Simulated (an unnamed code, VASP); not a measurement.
Two plane-wave programs on InGa2N3

```
In Ga N
1.0
     5.60084    0.00000    0.00000
    -2.80042    4.85047    0.00000
     0.00000    0.00000    2.78311
In Ga N
1 2 3
Direct
  0.00000 0.00000 0.50000
  0.66667 0.33333 0.50000
  0.33333 0.66667 0.50000
  0.00000 0.50000 0.00000
  0.50000 0.50000 0.00000
  0.50000 0.00000 0.00000
```

Change from the starting cell: species swapped into the DyB2Rh3 type (P6/mmm, No. 191).

Alike in both runs: functional PBE; k mesh 6 × 6 × 6; occupations gaussian, width 0.1 eV; collinear spin.

The unnamed code relaxed the structure, and its values are those at the end. VASP's run is a single point on that final structure, the one shown.

|  | VASP | unnamed code |
| --- | --- | --- |
| version | VASP 6.6.1 | unnamed code |
| potentials or method | VASP PAW PBE potentials, release 64 (In_d, Ga_d, N) | scalar-relativistic, plane waves, PAW |
| plane-wave cutoff (eV) | 600 | 420 |
| valence electrons in the cell | 54 | 54 |

The unnamed code gave:

| Property | Result |
| --- | --- |
| gap on the k mesh at the Fermi level (eV) | none |
| pressure (GPa) | 0.2 |
| net moment per atom (μB) | 0.25 |
| size of the moment on the site where the two differ most (μB) | 0.42 |

Problem. What did VASP give for the same quantities?

Solution. gap on the k mesh at the Fermi level (eV): none; pressure (GPa): 0.5; net moment per atom (μB): 0.25; size of the moment on the site where the two differ most (μB): 0.36.

Site moments also hang on the region over which each program counts them. A gap of «none» marks a metal or a gap that the smearing closes. The functional is the same, so the differences come from potentials, cutoffs and numerics.

The k mesh is coarse, so the values compare programs but aren't converged.

Run times:

|  | unnamed code | VASP |
| --- | --- | --- |
| wall time | 242 s | not given |
| run on | 1 thread | 1 core |
| processor | Intel Xeon at 2.5 GHz (Skylake/Cascade Lake) | virtual AMD Turin |
| launch command | `dft run input.yaml --threads 1 --pin off --max-ram 2560MiB --backend cpu --events-out ev --progress --plain --runs-dir out` | `mpirun -np 1 vasp_std > vasp.out` |

Each time is that of a single run on a shared host, so it is rough. The unnamed code's time covers its whole relaxation, of 8 steps. The unnamed code was a development build.
